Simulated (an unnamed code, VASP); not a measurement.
Two plane-wave programs on SnP4

```
Sn P
1.0
    -3.03175    3.03175    3.03175
     3.03175   -3.03175    3.03175
     3.03175    3.03175   -3.03175
Sn P
1 4
Cartesian
  0.0000 0.0000 0.0000
  1.5159 1.5159 1.5159
  -1.5159 1.5159 1.5159
  1.5159 1.5159 -1.5159
  1.5159 -1.5159 1.5159
```

Change from the starting cell: species swapped into the Hg4Pt type (Im-3m, No. 229).

Alike in both runs: functional PBE; k mesh 4 × 4 × 4; occupations gaussian, width 0.1 eV; no spin polarisation.

The unnamed code relaxed the structure, and its values are those at the end. VASP's run is a single point on that final structure, the one shown.

```csv
,VASP,unnamed code
version,VASP 6.6.1,unnamed code
potentials or method,"VASP PAW PBE potentials, release 64 (Sn_d, P)","scalar-relativistic, plane waves, PAW"
plane-wave cutoff (eV),520,420
valence electrons in the cell,34,34
```

```csv
,VASP,unnamed code,unnamed code less VASP
gap on the k mesh at the Fermi level (eV),none,none,-
pressure (GPa),-0.2,-0.1,+0.07
```

A gap of «none» marks a metal or a gap that the smearing closes.

The k mesh is coarse, so the values compare programs but aren't converged.

How long it took:

- unnamed code: 16 s of wall time on 1 thread of an Intel Xeon at 2.5 GHz (Skylake/Cascade Lake), started by `dft run input.yaml --threads 1 --pin off --max-ram 2560MiB --backend cpu --events-out ev --progress --plain --runs-dir out`.

Each run was timed once on a shared host, so it is rough. The unnamed code's time covers its whole relaxation, of 4 steps. The unnamed code was a development build.
